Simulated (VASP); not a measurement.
Set up this calculation in VASP 6.6.1, as the native input.

```yaml
Task: single point
Functional: PBE
Potentials_or_basis: VASP PAW PBE potentials, release 64 (Hf_pv, Ta_pv, N)
Cutoff: 600 eV
k_mesh: 8 × 4 × 4
Occupations: gaussian, width 0.2 eV
Spin: no spin polarisation
Dipole_correction: no
Further_INCAR_settings: ALGO = Normal; EDIFF = 1e-06; NBANDS = 58
```

The structure of Hf2TaN3 lies in POSCAR:

```
Hf2TaN3
1.0
    3.0940570545      0.0000000000      0.0000000000
    0.0000000000      6.1881141090      0.0000000000
    0.0000000000      0.0000000000      8.0150518866
Hf Ta N
4 2 6
Direct
    1.0000000000      0.0000000000      0.9245456155
    0.0000000000      0.5000000000      0.9245456155
    0.5000000000      0.2500000000      0.6080655674
    0.5000000000      0.7500000000      0.6080655674
    0.5000000000      0.2500000000      0.2149121271
    0.5000000000      0.7500000000      0.2149121271
    0.0000000000      0.5000000000      0.6376042003
    0.0000000000      1.0000000000      0.6376042003
    1.0000000000      0.5000000000      0.2137542138
    1.0000000000      0.0000000000      0.2137542138
    0.5000000000      0.2500000000      0.9011182858
    0.5000000000      0.7500000000      0.9011182858
```

One way to write it, as run:

INCAR

```
SYSTEM = Hf2TaN3
PREC = Accurate
ENCUT = 600
EDIFF = 1E-6
ISMEAR = 0
SIGMA = 0.2
LREAL = .FALSE.
LASPH = .TRUE.
NELM = 120
ALGO = Normal
ISIF = 2
LWAVE = .FALSE.
LCHARG = .FALSE.
GGA = PE
NBANDS = 58
GGA_COMPAT = .FALSE.
```

KPOINTS

```
Automatic mesh
0
G
  8 4 4
  0 0 0
```

Potentials or basis: VASP PAW PBE potentials, release 64 (Hf_pv, Ta_pv, N).

Run with:

```sh
$ cat potpaw_PBE.64/Hf_pv/POTCAR potpaw_PBE.64/Ta_pv/POTCAR potpaw_PBE.64/N/POTCAR > POTCAR
$ mpirun -np 1 vasp_std > vasp.out
```

Results of the run:

| Property | Result |
| --- | --- |
| Pressure | -1.3 GPa |
| Largest force | 0.102 eV/Å |
| Band gap on the k mesh | zero (bands 46 and 47 overlap by 2.10 eV) |

Caveat: spin-orbit coupling is left out, which moves the levels of the heavy elements.

Wall time 19 min on 1 thread of Oxide Virtual Turin-like Processor, with other jobs on the host, peak memory 0.52 GiB.
